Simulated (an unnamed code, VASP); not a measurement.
**Two plane-wave programs on Cs2Cu**

The input INCAR:

```
SYSTEM = Cs2Cu
ALGO = Normal ; EDIFF = 1E-6
ENCUT = 520 ; GGA = PE
ISIF = 2 ; ISMEAR = 0
LASPH = .TRUE. ; LCHARG = .FALSE.
LREAL = .FALSE. ; LWAVE = .FALSE.
NBANDS = 22 ; NELM = 80
PREC = Accurate ; SIGMA = 0.1
```

File KPOINTS:

```
k-points
0
G
  6 6 6
  0 0 0
```

POSCAR

```
Cs2Cu
1.0
   -2.5533443773      2.5533443773      4.1877473335
    2.5533443773     -2.5533443773      4.1877473335
    2.5533443773      2.5533443773     -4.1877473335
Cs Cu
2 1
Direct
    0.5930000000      0.5930000000      0.0000000000
    0.4070000000      0.4070000000      0.0000000000
    0.0000000000      0.0000000000      0.0000000000
```

Input for the unnamed code:

```yaml
crystal:
  lattice:
    - [-2.5533443773, 2.5533443773, 4.1877473335]
    - [2.5533443773, -2.5533443773, 4.1877473335]
    - [2.5533443773, 2.5533443773, -4.1877473335]
  atoms:
    - { symbol: Cs, position: [0.593, 0.593, 0.0] }
    - { symbol: Cs, position: [0.407, 0.407, 0.0] }
    - { symbol: Cu, position: [0.0, 0.0, 0.0] }
basis:
  ecutwfc: 420
kpoints:
  mp_grid: { grid: [6, 6, 6] }
hamiltonian:
  xc: pbe
scf:
  occupations: { method: gaussian, width: 0.1 }
  lower_state_search: "off"
output:
  forces: true
  stress: true
  eigenvalues: true
```

Alike in both runs: task single point; functional PBE; k mesh 6 × 6 × 6; occupations gaussian, width 0.1 eV; no spin polarisation.

|  | VASP | unnamed code |
| --- | --- | --- |
| version | VASP 6.6.1 | unnamed code |
| potentials or method | VASP PAW PBE potentials, release 64 (Cs_sv, Cu) | scalar-relativistic, plane waves, PAW |
| plane-wave cutoff (eV) | 520 | 420 |
| valence electrons in the cell | 29 | 37 |

The unnamed code gave:

* gap on the k mesh at the Fermi level (eV): none
* rms of the force components (eV/Å): 80.592

Problem. Which values does VASP return?

Solution. gap on the k mesh at the Fermi level (eV): none; rms of the force components (eV/Å): 91.236.

Atom by atom the forces differ by 10.645 eV/Å (rms over components). A gap of «none» marks a metal or a gap that the smearing closes. VASP's potentials hold 29 valence electrons a cell and the unnamed code's 37, so a difference there can come from the potentials and not from the codes.

Spin-orbit coupling is off throughout.

Run times:

- unnamed code: 14 s of wall time on 1 thread of an AMD EPYC 9B14 (Zen 4), started by `dft run input.yaml --threads 1 --pin off --max-ram 2560MiB --backend cpu --events-out ev --progress --plain --runs-dir out`.

Each run was timed once on a shared host, so it is rough. A run may also have computed things that aren't shown. The unnamed code was a development build. These times show the scale of the cost.
